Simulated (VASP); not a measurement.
# MgCd2Se3 (P6_3mc) in VASP: relaxation of cell and atoms with PBE

Aim: the relaxation of cell and atoms of MgCd2Se3 with PBE.

All numbers are computed with VASP 6.6.1; they aren't measurements. Logs are shortened: lines on timing, memory, paths and dates and some standing lists are left out, and cuts for length are marked.

### 1 The cell of the first run

The structure is hexagonal, space group P6_3mc (No. 186). Conventional cell: a = 4.346 Å, b = 4.346 Å, c = 21.177 Å, α = 90.00°, β = 90.00°, γ = 120.00°. Mg (site symmetry 3m) has 4 Se at 2.61 to 2.63 Å within 3.4 Å. Cd (site symmetry 3m) has 4 Se at 2.67 to 2.68 Å within 3.5 Å. Cd (site symmetry 3m) has 4 Se at 2.67 to 2.69 Å within 3.5 Å. Within 3.5 Å of Se (site symmetry 3m) lie 4 Cd at 2.67 to 2.68 Å. Within 3.4 Å of Se (site symmetry 3m) lie 1 Mg at 2.61 Å and 3 Cd at 2.67 Å. Se (site symmetry 3m) has 3 Mg at 2.63 Å and 1 Cd at 2.69 Å within 3.5 Å.

### 2 Relaxation of cell and atoms, PBE

Contents of INCAR:

```
SYSTEM = MgCd2Se3
PREC = Accurate
ENCUT = 600
EDIFF = 1E-6
ISMEAR = 0
SIGMA = 0.02
LREAL = .FALSE.
LASPH = .TRUE.
NELM = 60
ALGO = Normal
ISIF = 3
LWAVE = .FALSE.
LCHARG = .FALSE.
GGA = PE
IBRION = 2
NSW = 100
EDIFFG = -0.01
```

Contents of KPOINTS:

```
Automatic mesh
0
G
  6 6 2
  0 0 0
```

Contents of POSCAR:

```
MgCd2Se3
1.0
    4.3457266591      0.0000000000      0.0000000000
   -2.1728633295      3.7635096847      0.0000000000
    0.0000000000      0.0000000000     21.1768804252
Mg Cd Se
2 4 6
Direct
    0.6666666667      0.3333333333      0.3320643322
    0.3333333333      0.6666666667      0.8320643322
    0.6666666667      0.3333333333      0.9985272221
    0.6666666667      0.3333333333      0.6685892559
    0.3333333333      0.6666666667      0.1685892559
    0.3333333333      0.6666666667      0.4985272221
    0.6666666667      0.3333333333      0.1252681541
    0.6666666667      0.3333333333      0.4550976755
    0.6666666667      0.3333333333      0.7954533602
    0.3333333333      0.6666666667      0.2954533602
    0.3333333333      0.6666666667      0.6252681541
    0.3333333333      0.6666666667      0.9550976755
```

Potentials or basis: VASP PAW PBE potentials, release 64 (Mg, Cd, Se).

Command:

```
$ cat potpaw_PBE.64/Mg/POTCAR potpaw_PBE.64/Cd/POTCAR potpaw_PBE.64/Se/POTCAR > POTCAR
$ mpirun -np 1 vasp_std > vasp.out
```

OUTCAR:

```text
SYSTEM = MgCd2Se3
   PREC = Accurate
   ENCUT = 600
   EDIFF = 1E-6
   ISMEAR = 0
   LREAL = .FALSE.
   LASPH = .TRUE.
   NELM = 60
   ISIF = 3
   GGA = PE
   IBRION = 2
   NSW = 100
   EDIFFG = -0.01

 ion  position               nearest neighbor table
   1  0.667  0.333  0.332-   8 2.61  10 2.63  10 2.63  10 2.63
   2  0.333  0.667  0.832-  12 2.61   9 2.63   9 2.63   9 2.63
   3  0.667  0.333  0.999-  12 2.67  12 2.67  12 2.67   7 2.68
   4  0.667  0.333  0.669-  11 2.67  11 2.67  11 2.67   9 2.69
   5  0.333  0.667  0.169-   7 2.67   7 2.67   7 2.67  10 2.69
   6  0.333  0.667  0.499-   8 2.67   8 2.67   8 2.67  11 2.68
   7  0.667  0.333  0.125-   5 2.67   5 2.67   5 2.67   3 2.68
   8  0.667  0.333  0.455-   1 2.61   6 2.67   6 2.67   6 2.67
   9  0.667  0.333  0.795-   2 2.63   2 2.63   2 2.63   4 2.69
  10  0.333  0.667  0.295-   1 2.63   1 2.63   1 2.63   5 2.69
  11  0.333  0.667  0.625-   4 2.67   4 2.67   4 2.67   6 2.68
  12  0.333  0.667  0.955-   2 2.61   3 2.67   3 2.67   3 2.67

  LATTYP: Found a hexagonal cell.
 ALAT       =     4.3457266591
 C/A-ratio  =     4.8730355327

  Lattice vectors:

 A1 = (   4.3457266591,   0.0000000000,   0.0000000000)
 A2 = (  -2.1728633295,   3.7635096847,   0.0000000000)
 A3 = (   0.0000000000,   0.0000000000,  21.1768804252)

Analysis of symmetry for initial positions (statically):
=====================================================================
 Subroutine PRICEL returns:
 Original cell was already a primitive cell.

 Routine SETGRP: Setting up the symmetry group for a
 hexagonal supercell.

 Subroutine GETGRP returns: Found 12 space group operations
 (whereof  6 operations were pure point group operations)
 out of a pool of 24 trial point group operations.

The static configuration has the point symmetry C_3v.
 The point group associated with its full space group is C_6v.

Analysis of symmetry for dynamics (positions and initial velocities):
=====================================================================
 Subroutine PRICEL returns:
 Original cell was already a primitive cell.

 Routine SETGRP: Setting up the symmetry group for a
 hexagonal supercell.

 Subroutine GETGRP returns: Found 12 space group operations
 (whereof  6 operations were pure point group operations)
 out of a pool of 24 trial point group operations.

The dynamic configuration has the point symmetry C_3v.
 The point group associated with its full space group is C_6v.

 Subroutine INISYM returns: Found 12 space group operations
 (whereof  6 operations are pure point group operations),
 and found     1 'primitive' translations

----------------------------------------------------------------------------------------

                                     Primitive cell

  volume of cell :     346.3518

  direct lattice vectors                    reciprocal lattice vectors
     4.345726659  0.000000000  0.000000000     0.230111113  0.132854713  0.000000000
    -2.172863330  3.763509685  0.000000000     0.000000000  0.265709427  0.000000000
     0.000000000  0.000000000 21.176880425     0.000000000  0.000000000  0.047221308

  length of vectors
     4.345726659  4.345726659 21.176880425     0.265709427  0.265709427  0.047221308

  position of ions in fractional coordinates (direct lattice)
     0.666666667  0.333333333  0.332064332
     0.333333333  0.666666667  0.832064332
     0.666666667  0.333333333  0.998527222
     0.666666667  0.333333333  0.668589256
     0.333333333  0.666666667  0.168589256
     0.333333333  0.666666667  0.498527222
     0.666666667  0.333333333  0.125268154
     0.666666667  0.333333333  0.455097675
     0.666666667  0.333333333  0.795453360
     0.333333333  0.666666667  0.295453360
     0.333333333  0.666666667  0.625268154
     0.333333333  0.666666667  0.955097675

  ion indices of the primitive-cell ions
   primitive index   ion index
                 1           1
                 2           2
                 3           3
                 4           4
                 5           5
                 6           6
                 7           7
                 8           8
                 9           9
                10          10
                11          11
                12          12

----------------------------------------------------------------------------------------

 KPOINTS: Automatic mesh

Automatic generation of k-mesh.
 Grid dimensions read from file:
 generate k-points for:    6    6    2

 Generating k-lattice:

  Cartesian coordinates                     Fractional coordinates (reciprocal lattice)
     0.038351852  0.022142452  0.000000000     0.166666667  0.000000000  0.000000000
     0.000000000  0.044284904  0.000000000     0.000000000  0.166666667  0.000000000
     0.000000000  0.000000000  0.023610654     0.000000000  0.000000000  0.500000000

  Length of vectors
     0.044284904  0.044284904  0.023610654

  Shift w.r.t. Gamma in fractional coordinates (k-lattice)
     0.000000000  0.000000000  0.000000000

 Subroutine IBZKPT returns following result:
 ===========================================

 Found     14 irreducible k-points:

 Following reciprocal coordinates:
            Coordinates               Weight
  0.000000  0.000000  0.000000      1.000000
  0.166667 -0.000000  0.000000      6.000000
  0.333333  0.000000  0.000000      6.000000
  0.500000  0.000000  0.000000      3.000000
  0.166667  0.166667  0.000000      6.000000
  0.333333  0.166667  0.000000     12.000000
  0.333333  0.333333  0.000000      2.000000
  0.000000  0.000000  0.500000      1.000000
  0.166667 -0.000000  0.500000      6.000000
  0.333333  0.000000  0.500000      6.000000
  0.500000  0.000000  0.500000      3.000000
  0.166667  0.166667  0.500000      6.000000
  0.333333  0.166667  0.500000     12.000000
  0.333333  0.333333  0.500000      2.000000
   k-points           NKPTS =     14   k-points in BZ     NKDIM =     14   number of bands    NBANDS=     52
   number of dos      NEDOS =    301   number of ions     NIONS =     12
   total plane-waves  NPLWV = 233280
   dimension x,y,z NGX =    36 NGY =   36 NGZ =  180
   dimension x,y,z NGXF=    72 NGYF=   72 NGZF=  360
   ions per type =               2   4   6
   NGX,Y,Z   is equivalent  to a cutoff of  13.77, 13.77, 14.13 a.u.
   NGXF,Y,Z  is equivalent  to a cutoff of  27.54, 27.54, 28.26 a.u.
 SYSTEM =  MgCd2Se3
   PREC   = accura    normal or accurate (medium, high low for compatibility)
   ISTART =      0    job   : 0-new  1-cont  2-samecut
   ICHARG =      2    charge: 1-file 2-atom 10-const
   ISPIN  =      1    spin polarized calculation?
   LNONCOLLINEAR =      F non collinear calculations
   LSORBIT =      F    spin-orbit coupling
   LASPH  =      T    aspherical Exc in radial PAW
   ENCUT  =  600.0 eV  44.10 Ry    6.64 a.u.   8.68  8.68 42.30*2*pi/ulx,y,z
   NELM   =     60;   NELMIN=  2; NELMDL= -5     # of ELM steps
   EDIFF  = 0.1E-05   stopping-criterion for ELM
   LREAL  =      F    real-space projection
   EDIFFG = -.1E-01   stopping-criterion for IOM
   NSW    =    100    number of steps for IOM
   IBRION =      2    ionic relax: 0-MD 1-quasi-New 2-CG
   NFREE  =      1    steps in history (QN), initial steepest desc. (CG)
   ISIF   =      3    stress and relaxation
   ISYM   =      2    0-nonsym 1-usesym 2-fastsym
   POTIM  = 0.5000    time-step for ionic-motion
   TEBEG  =    0.0;   TEEND  =   0.0 temperature during run
   PSTRESS=    0.0 pullay stress
   NELECT =      88.0000    total number of electrons
   NUPDOWN=      -1.0000    fix difference up-down
   EMIN   =  10.00;   EMAX   =-10.00  energy-range for DOS
   EFERMI =   0.00;   METHOD = LEGACY
   ISMEAR =     0;   SIGMA  =   0.02  broadening in eV -4-tet -1-fermi 0-gaus
   EFERMI_NEDOS =   21; number of points for ismear=-14 and -15
   IALGO  =     38    algorithm
   IMIX   =      4    mixing-type and parameters
     AMIX     =   0.40;   BMIX     =  1.00
     AMIX_MAG =   1.60;   BMIX_MAG =  1.00
  volume/ion in A,a.u.               =      28.86       194.77
  Fermi-wavevector in a.u.,A,eV,Ry     =   1.036883  1.959425 14.627993  1.075127
  Thomas-Fermi vector in A             =   2.171295
   LORBIT       =      0    0 simple, 1 ext, 2 COOP (PROOUT), +10 PAW based schemes
   GGA     = PE    functional components
   LHFCALC =     F    Hartree Fock is set to
   AEXX    =    0.0000 exact exchange contribution
   IVDW    =     0    specifies the selected vdW correction
   LEPSILON=     F    determine dielectric tensor
   LRPA    =     F    only Hartree local field effects (RPA)
 conjugate gradient relaxation of ions
 non-spin polarized calculation
 Gauss-broadening in eV      SIGMA  =   0.02
  energy-cutoff  :      600.00
  volume of cell :      346.35
 maximum number of plane-waves:     11602
 NGX is ok and might be reduce to    36

--------------------------------------- Ionic step        1  -------------------------------------------

 number of electron      88.0000000 magnetization

 Free energy of the ion-electron system (eV)
  ---------------------------------------------------
  ext. energy  EPLUGINS =         0.00000000
  ---------------------------------------------------
  free energy    TOTEN  =       -36.98676062 eV

  energy without entropy =      -36.98676062  energy(sigma->0) =      -36.98676062

------------------------ aborting loop because EDIFF is reached ----------------------------------------

  FORCE on cell =-STRESS in cart. coord.  units (eV):
  Direction    XX          YY          ZZ          XY          YZ          ZX
  --------------------------------------------------------------------------------------
  -------------------------------------------------------------------------------------
  Total        0.0939448      0.0939448      0.1950476      0.0000000      0.0000000      0.0000000
  in kB        0.4345760      0.4345760      0.9022641      0.0000000      0.0000000      0.0000000
  external PRESSURE =       0.5904720 kB  Pullay stress =       0.0000000 kB
[... 261 lines left out ...]
  energy  without entropy=      -36.9878974099  energy(sigma->0) =      -36.98789741

--------------------------------------- Ionic step        7  -------------------------------------------

 number of electron      88.0000006 magnetization

 Free energy of the ion-electron system (eV)
  ---------------------------------------------------
  ext. energy  EPLUGINS =         0.00000000
  ---------------------------------------------------
  free energy    TOTEN  =       -36.98798668 eV

  energy without entropy =      -36.98798668  energy(sigma->0) =      -36.98798668

 E-fermi :   0.7698     XC(G=0):  -8.4484

 val. band max:        0.6361262404   @ k =   0.0000   0.0000   0.0000
 cond. band min:       1.6354985336   @ k =   0.0000   0.0000   0.0000
 fundamental gap:      0.9993722933
 Fermi energy:         0.7697548445

 k-point     1 :       0.0000    0.0000    0.0000
  band No.  band energies     occupation
      1     -11.5471      2.00000
      2     -11.4830      2.00000
      3     -11.4228      2.00000
      4     -11.3169      2.00000
      5     -11.1476      2.00000
      6     -11.1063      2.00000
[... 798 lines left out ...]
  FREE ENERGIE OF THE ION-ELECTRON SYSTEM (eV)
  ---------------------------------------------------
  free  energy   TOTEN  =       -36.9879866811 eV

  energy  without entropy=      -36.9879866811  energy(sigma->0) =      -36.98798668

 reached required accuracy - stopping structural energy minimisation
```

Run time: 28 min. Hardware: 1 thread of Oxide Virtual Turin-like, shared host; peak memory 0.71 GiB.

Results:

```
Free energy                           : -36.9880 eV
Relaxed volume                        : 28.89 Å³/atom
Relaxed cell                          : a = 4.346 Å, b = 4.346 Å, c = 21.192 Å, α = 90.00°, β = 90.00°, γ = 120.00°
Space group after relaxing (to 0.1 Å) : P6_3mc (No. 186)
Energy gained by relaxing             : 0.1 meV/atom
Ionic steps                           : 7
Pressure after relaxing               : 0.0 GPa
Largest force after relaxing          : 0.008 eV/Å
Band gap on the k mesh                : 1.00 eV
```

Forces in eV/Å, atoms in the order of the input:
```
Mg   0.000  0.000 -0.002
Mg   0.000  0.000 -0.002
Cd   0.000  0.000 -0.008
Cd   0.000  0.000  0.006
Cd   0.000  0.000  0.006
Cd   0.000  0.000 -0.008
Se   0.000  0.000  0.005
Se   0.000  0.000  0.003
Se   0.000  0.000 -0.004
Se   0.000  0.000 -0.004
Se   0.000  0.000  0.005
Se   0.000  0.000  0.003
```

Step by step:
```tsv
step	energy change (eV)	largest force (eV/Å)	pressure (GPa)	volume (Å³)
1	0.0000	0.0502	0.06	346.35
2	-0.0005	0.0303	-0.02	346.89
3	-0.0006	0.0271	-0.07	347.25
4	-0.0010	0.0243	-0.03	346.91
5	-0.0010	0.0235	0.05	346.22
6	-0.0011	0.0203	0.02	346.52
7	-0.0012	0.0082	0.00	346.62
```

Final structure:
```
Mg Cd Se
1.0
     4.34593    0.00000    0.00000
    -2.17296    3.76368    0.00000
     0.00000    0.00000   21.19163
Mg Cd Se
2 4 6
Direct
  0.66667 0.33333 0.33181
  0.33333 0.66667 0.83181
  0.66667 0.33333 0.99843
  0.66667 0.33333 0.66897
  0.33333 0.66667 0.16897
  0.33333 0.66667 0.49843
  0.66667 0.33333 0.12524
  0.66667 0.33333 0.45465
  0.66667 0.33333 0.79590
  0.33333 0.66667 0.29590
  0.33333 0.66667 0.62524
  0.33333 0.66667 0.95465
```
